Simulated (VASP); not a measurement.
The system is Be3ZnSe.

```
CELL_PARAMETERS angstrom
3.44531 0.00000 0.00000
0.00000 3.44531 0.00000
0.00000 0.00000 6.14583
ATOMIC_POSITIONS crystal
Be 0.00000 0.00000 0.87751
Be 0.00000 0.00000 0.12249
Be 0.00000 0.00000 0.50000
Zn 0.50000 0.50000 0.00000
Se 0.50000 0.50000 0.50000
```

The cell was generated, and may not be a known phase.

```yaml
Program: VASP 6.6.1
Task: relaxation of cell and atoms
Functional: PBE
Potentials_or_basis: VASP PAW PBE potentials, release 64 (Be, Zn, Se)
Cutoff: 600 eV
k_mesh: 5 × 5 × 3
Occupations: gaussian, width 0.2 eV
Spin: no spin polarisation
```

At the start: pressure 3.6 GPa; volume 14.59 Å³/atom.

How do energy, volume and symmetry change on relaxing?

Over 7 steps the energy falls by 379.4 meV/atom and the volume is 13.73 Å³/atom (-5.9 %); space group P4/mmm (No. 123, to 0.1 Å) before and after.

The path:
```csv
step,energy change (eV),largest force (eV/Å),pressure (GPa),volume (Å³)
1,0.0000,8.8435,3.56,72.95
2,-1.4722,1.2667,-5.17,76.00
3,-1.8008,0.0582,-4.61,74.65
4,-1.8013,0.0014,-4.57,74.62
5,-1.8012,0.0567,-4.51,74.59
6,-1.8847,0.0479,-1.68,70.61
7,-1.8969,0.0456,0.07,68.65
```

Final structure:
```xyz
5
Lattice="3.2875 0.0000 0.0000 0.0000 3.2875 0.0000 0.0000 0.0000 6.3516" Properties=species:S:1:pos:R:3 pbc="T T T"
Be    0.0000    0.0000    5.3197
Be    0.0000    3.2875    1.0319
Be    0.0000    0.0000    3.1758
Zn    1.6438    1.6438    0.0000
Se    1.6438    1.6438    3.1758
```

Caveat: the k points lie up to 0.38 Å⁻¹ apart in the final cell, too coarse for converged energies and pressures of a metal; the relaxation stopped at a loose force limit of 0.08 eV/Å, so its end isn't a converged minimum.

The PBE cell relaxation behind this (5 atoms in its input) took 1.9 min of wall time on one MPI rank of Intel Xeon 8481C. Launch command: `mpirun -np 1 vasp_std > vasp.out`. The host was shared with other jobs, which can slow a run.
